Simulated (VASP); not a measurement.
# Si3As2 (Pmmm) in VASP: a series of runs

Runs on Si3As2. Level: PBE. Tasks: single point.

All numbers are computed with VASP 6.6.1; they aren't measurements. Logs are shortened: lines on timing, memory, paths and dates and some standing lists are left out, and cuts for length are marked.

## Step 1: The cell of the first run

It takes space group Pmmm (No. 47, orthorhombic). Conventional cell: a = 4.144 Å, b = 4.406 Å, c = 5.219 Å, α = 90.00°, β = 90.00°, γ = 90.00°. Within 2.4 Å of Si (site symmetry m2m) lie 3 Si at 1.79 to 2.26 Å and 2 As at 2.11 Å. Si (site symmetry mmm) has 4 Si at 2.26 Å within 3.0 Å. Within 2.5 Å of As (site symmetry mm2) lie 1 As at 1.91 Å and 2 Si at 2.11 Å.

The cell was generated, and may not be a known phase.

## Step 2: Single point, PBE

Contents of INCAR:

```
ALGO = Normal
EDIFF = 1E-6
ENCUT = 520
GGA = PE
ISIF = 2
ISMEAR = 0
LASPH = True
LCHARG = False
LREAL = False
LWAVE = False
NBANDS = 19
NELM = 100
PREC = Accurate
SIGMA = 0.1
```

Contents of KPOINTS:

```
k-points
0
Gamma
  4 4 4
```

Contents of POSCAR:

```
Si3As2
1.0
    4.1439069100      0.0000000000      0.0000000000
    0.0000000000      4.4058049300      0.0000000000
    0.0000000000      0.0000000000      5.2191004800
Si As
3 2
Direct
    0.0000000000      0.2971144900      0.5000000000
    0.0000000000      0.7028855100      0.5000000000
    0.5000000000      0.5000000000      0.5000000000
    0.0000000000      0.0000000000      0.8171360300
    0.0000000000      0.0000000000      0.1828639700
```

Potentials or basis: VASP PAW PBE potentials, release 64 (Si, As).

Run with:

```sh
> cat potpaw_PBE.64/Si/POTCAR potpaw_PBE.64/As/POTCAR > POTCAR
> mpirun -np 1 vasp_std > vasp.out
```

OUTCAR:

```text
EDIFF = 1E-6
   ENCUT = 520
   GGA = PE
   ISIF = 2
   ISMEAR = 0
   LASPH = True
   LREAL = False
   NELM = 100
   PREC = Accurate

 ion  position               nearest neighbor table
   1  0.000  0.297  0.500-   2 1.79   4 2.11   5 2.11   3 2.26   3 2.26   2 2.62
   2  0.000  0.703  0.500-   1 1.79   4 2.11   5 2.11   3 2.26   3 2.26   1 2.62
   3  0.500  0.500  0.500-   1 2.26   2 2.26   1 2.26   2 2.26
   4  0.000  0.000  0.817-   5 1.91   2 2.11   1 2.11
   5  0.000  0.000  0.183-   4 1.91   2 2.11   1 2.11

  LATTYP: Found a simple orthorhombic cell.
 ALAT       =     4.1439069100
 B/A-ratio  =     1.0632007489
 C/A-ratio  =     1.2594637364

  Lattice vectors:

 A1 = (   4.1439069100,   0.0000000000,   0.0000000000)
 A2 = (   0.0000000000,   4.4058049300,   0.0000000000)
 A3 = (   0.0000000000,   0.0000000000,   5.2191004800)

Analysis of symmetry for initial positions (statically):
=====================================================================
 Subroutine PRICEL returns:
 Original cell was already a primitive cell.

 Routine SETGRP: Setting up the symmetry group for a
 simple orthorhombic supercell.

 Subroutine GETGRP returns: Found  8 space group operations
 (whereof  8 operations were pure point group operations)
 out of a pool of  8 trial point group operations.

The static configuration has the point symmetry D_2h.

Analysis of symmetry for dynamics (positions and initial velocities):
=====================================================================
 Subroutine PRICEL returns:
 Original cell was already a primitive cell.

 Routine SETGRP: Setting up the symmetry group for a
 simple orthorhombic supercell.

 Subroutine GETGRP returns: Found  8 space group operations
 (whereof  8 operations were pure point group operations)
 out of a pool of  8 trial point group operations.

The dynamic configuration has the point symmetry D_2h.

 Subroutine INISYM returns: Found  8 space group operations
 (whereof  8 operations are pure point group operations),
 and found     1 'primitive' translations

----------------------------------------------------------------------------------------

                                     Primitive cell

  volume of cell :      95.2864

[... 93 lines left out ...]
   NELM   =    100;   NELMIN=  2; NELMDL= -5     # of ELM steps
   EDIFF  = 0.1E-05   stopping-criterion for ELM
   LREAL  =      F    real-space projection
   EDIFFG = 0.1E-04   stopping-criterion for IOM
   NSW    =      0    number of steps for IOM
   IBRION =     -1    ionic relax: 0-MD 1-quasi-New 2-CG
   NFREE  =      0    steps in history (QN), initial steepest desc. (CG)
   ISIF   =      2    stress and relaxation
   ISYM   =      2    0-nonsym 1-usesym 2-fastsym
   POTIM  = 0.5000    time-step for ionic-motion
   TEBEG  =    0.0;   TEEND  =   0.0 temperature during run
   PSTRESS=    0.0 pullay stress
   NELECT =      22.0000    total number of electrons
   NUPDOWN=      -1.0000    fix difference up-down
   EMIN   =  10.00;   EMAX   =-10.00  energy-range for DOS
   EFERMI =   0.00;   METHOD = LEGACY
   ISMEAR =     0;   SIGMA  =   0.10  broadening in eV -4-tet -1-fermi 0-gaus
   EFERMI_NEDOS =   21; number of points for ismear=-14 and -15
   IALGO  =     38    algorithm
   IMIX   =      4    mixing-type and parameters
     AMIX     =   0.40;   BMIX     =  1.00
     AMIX_MAG =   1.60;   BMIX_MAG =  1.00
  volume/ion in A,a.u.               =      19.06       128.60
  Fermi-wavevector in a.u.,A,eV,Ry     =   1.004320  1.897889 13.723633  1.008659
  Thomas-Fermi vector in A             =   2.136928
   LORBIT       =      0    0 simple, 1 ext, 2 COOP (PROOUT), +10 PAW based schemes
   GGA     = PE    functional components
   LHFCALC =     F    Hartree Fock is set to
   AEXX    =    0.0000 exact exchange contribution
   IVDW    =     0    specifies the selected vdW correction
   LEPSILON=     F    determine dielectric tensor
   LRPA    =     F    only Hartree local field effects (RPA)
 non-spin polarized calculation
 Gauss-broadening in eV      SIGMA  =   0.10
  energy-cutoff  :      520.00
  volume of cell :       95.29
 maximum number of plane-waves:      2580
 NGX is ok and might be reduce to    32

 number of electron      21.9999999 magnetization

 Free energy of the ion-electron system (eV)
  ---------------------------------------------------
  ext. energy  EPLUGINS =         0.00000000
  ---------------------------------------------------
  free energy    TOTEN  =       -13.16835684 eV

  energy without entropy =      -13.15794930  energy(sigma->0) =      -13.16315307

 E-fermi :   6.3500     XC(G=0):  -9.5137

 val. band max:        6.2671788636   @ k =   0.2500   0.5000   0.2500
 cond. band min:       6.3511026181   @ k =   0.2500   0.5000   0.0000
 fundamental gap:      0.0839237546
 Fermi energy:         6.3499845858

 k-point     1 :       0.0000    0.0000    0.0000
  band No.  band energies     occupation
      1     -10.2684      2.00000
      2      -6.1758      2.00000
      3      -4.8230      2.00000
      4      -2.3200      2.00000
      5      -1.1345      2.00000
      6      -0.2951      2.00000
[... 505 lines left out ...]
      6       0.6997      2.00000
[... 11 lines left out ...]
     18      11.8124      0.00000
     19      12.4603      0.00000

 [... further k-points ...]

------------------------ aborting loop because EDIFF is reached ----------------------------------------

  FORCE on cell =-STRESS in cart. coord.  units (eV):
  Direction    XX          YY          ZZ          XY          YZ          ZX
  --------------------------------------------------------------------------------------
  -------------------------------------------------------------------------------------
  Total       14.3532216     44.3934304     44.4416937     -0.0000000      0.0000000      0.0000000
  in kB      241.3398606    746.4459653    747.2574804     -0.0000000      0.0000000      0.0000000
  external PRESSURE =     578.3477688 kB  Pullay stress =       0.0000000 kB

 VOLUME and BASIS-vectors are now :
 -----------------------------------------------------------------------------
  energy-cutoff  :      520.00
  volume of cell :       95.29
      direct lattice vectors                 reciprocal lattice vectors
     4.143906910  0.000000000  0.000000000     0.241318162  0.000000000  0.000000000
     0.000000000  4.405804930  0.000000000     0.000000000  0.226973281  0.000000000
     0.000000000  0.000000000  5.219100480     0.000000000  0.000000000  0.191603899

 POSITION                                       TOTAL-FORCE (eV/Angst)
 -----------------------------------------------------------------------------------
      0.00000      1.30903      2.60955         0.000000     -9.086913     -0.000000
      0.00000      3.09678      2.60955        -0.000000      9.086913      0.000000
      2.07195      2.20290      2.60955         0.000000      0.000000      0.000000
      0.00000      0.00000      4.26472         0.000000     -0.000000     -6.620419
      0.00000      0.00000      0.95439         0.000000     -0.000000      6.620419
 -----------------------------------------------------------------------------------
    total drift:                               -0.000000      0.000000     -0.000000

  FREE ENERGIE OF THE ION-ELECTRON SYSTEM (eV)
  ---------------------------------------------------
  free  energy   TOTEN  =       -13.1683568359 eV

  energy  without entropy=      -13.1579493005  energy(sigma->0) =      -13.16315307
```

It used 75 s of CPU time on 1 thread of Intel Xeon 8259CL, with other jobs on the host.

Results:

```yaml
Free_energy: -13.1684 eV
Pressure: 57.8 GPa
Largest_force: 9.087 eV/Å
Band_gap_on_the_k_mesh: zero (bands 11 and 12 overlap by 2.18 eV)
```

Forces in eV/Å, atoms in the order of the input:
```
Si   0.000 -9.087  0.000
Si   0.000  9.087  0.000
Si   0.000  0.000  0.000
As   0.000  0.000 -6.620
As   0.000  0.000  6.620
```

Levels at points of the mesh, in eV from the Fermi level:
```tsv
k point	band 8	band 9	band 10	band 11	band 12	band 13	band 14	band 15
(0.00, 0.00, 0.00)	-3.01	-2.46	-1.65	-0.90	0.10	1.45	1.90	3.31
(0.50, 0.00, 0.00)	-2.80	-2.55	-2.29	-0.34	0.39	1.72	2.79	2.83
(0.00, 0.50, 0.00)	-4.34	-2.83	-1.38	0.71	1.32	1.55	2.12	4.18
(0.50, 0.50, 0.00)	-4.35	-1.29	-0.96	-0.71	2.03	2.91	3.31	4.82
(0.00, 0.00, 0.50)	-3.36	-3.26	-1.80	-1.49	0.24	1.52	1.52	2.37
(0.50, 0.00, 0.50)	-5.02	-2.22	-1.46	-1.23	-0.43	0.53	4.21	4.47
(0.00, 0.50, 0.50)	-3.01	-2.91	-2.09	-1.90	-0.50	0.21	2.90	3.68
(0.50, 0.50, 0.50)	-4.50	-1.96	-1.43	-1.11	1.42	2.93	3.02	3.84
```

Caveat: the k points lie up to 0.38 Å⁻¹ apart, too coarse for converged energies and pressures of a metal; forces of over 1 eV/Å act on the atoms, so gaps and moduli don't describe the material at rest.

## Step 3: Single point, PBE

This run uses another cell than the first one, of 33.78 Å³/atom.

Contents of INCAR:

```
PREC     = Accurate       # precision mode
ENCUT    = 520            # plane-wave cutoff, eV
EDIFF    = 1E-6           # SCF threshold, eV
ISMEAR   = 0              # smearing method
SIGMA    = 0.1            # smearing width, eV
LREAL    = False          # projectors in reciprocal space
LASPH    = True           # aspherical terms in the spheres
NELM     = 100            # most SCF steps
ALGO     = Normal         # electronic algorithm
ISIF     = 2              # what is computed and relaxed
LWAVE    = False          # write WAVECAR
LCHARG   = True           # write CHGCAR
GGA      = PE             # functional
LELF     = True           # ELF
LVHAR    = True         
NBANDS   = 19             # bands
```

Contents of KPOINTS:

```
regular mesh
0
Gamma
  6 4 2
```

Contents of POSCAR:

```
Si3As2
1.0
    3.0314757225      0.0000000000      0.0000000000
    0.0000000000      6.6669854173      0.0000000000
    0.0000000000      0.0000000000      8.3560452362
Si As
3 2
Direct
    0.0000000000      0.2262199568      0.5000000000
    0.0000000000      0.7737800432      0.5000000000
    0.5000000000      0.5000000000      0.5000000000
    0.0000000000      0.0000000000      0.7228358946
    0.0000000000      0.0000000000      0.2771641054
```

Potentials or basis: VASP PAW PBE potentials, release 64 (Si, As).

Run with:

```sh
> cat potpaw_PBE.64/Si/POTCAR potpaw_PBE.64/As/POTCAR > POTCAR
> mpirun -np 1 vasp_std > vasp.out
```

It took 4.1 min on 1 thread of Intel Xeon 8259CL, shared host; peak memory 0.27 GiB.

It converged, with:

- Free energy: -23.3513 eV
- Pressure: 0.1 GPa
- Largest force: 0.034 eV/Å
- Band gap on the k mesh: zero (bands 11 and 12 overlap by 2.81 eV)

Forces in eV/Å, atoms in the order of the input:
```
Si   0.000  0.021  0.000
Si   0.000 -0.021  0.000
Si   0.000  0.000  0.000
As   0.000  0.000  0.034
As   0.000  0.000 -0.034
```

Stress tensor (GPa, compression positive):
```
0.03 0.00 0.00
0.00 0.17 0.00
0.00 0.00 0.17
```

Levels at points of the mesh, in eV from the Fermi level:
```csv
k point,band 9,band 10,band 11,band 12,band 13,band 14
"(0.00, 0.00, 0.00)",-1.42,0.99,1.39,1.74,3.23,3.40
"(0.50, 0.00, 0.00)",-3.57,-2.34,-0.81,0.20,0.55,0.85
"(0.00, 0.50, 0.00)",-0.52,0.22,1.79,2.01,2.06,2.71
"(0.50, 0.50, 0.00)",-2.53,-2.50,-1.98,-0.72,0.44,0.59
"(0.00, 0.00, 0.50)",-1.74,1.28,1.39,1.96,3.37,3.53
"(0.50, 0.00, 0.50)",-3.61,-2.35,-1.09,0.22,0.66,0.84
"(0.00, 0.50, 0.50)",-0.54,0.45,1.58,2.01,2.06,3.44
"(0.50, 0.50, 0.50)",-2.54,-2.46,-1.91,-1.02,0.43,0.59
```

Caveat: the k points lie up to 0.38 Å⁻¹ apart, too coarse for converged energies and pressures of a metal; this functional lacks dispersion, which binds layers or chains, so the pressure and a relaxed spacing across them are unreliable.

The gap in the log of VASP goes by the Fermi energy; the results here count the filled bands.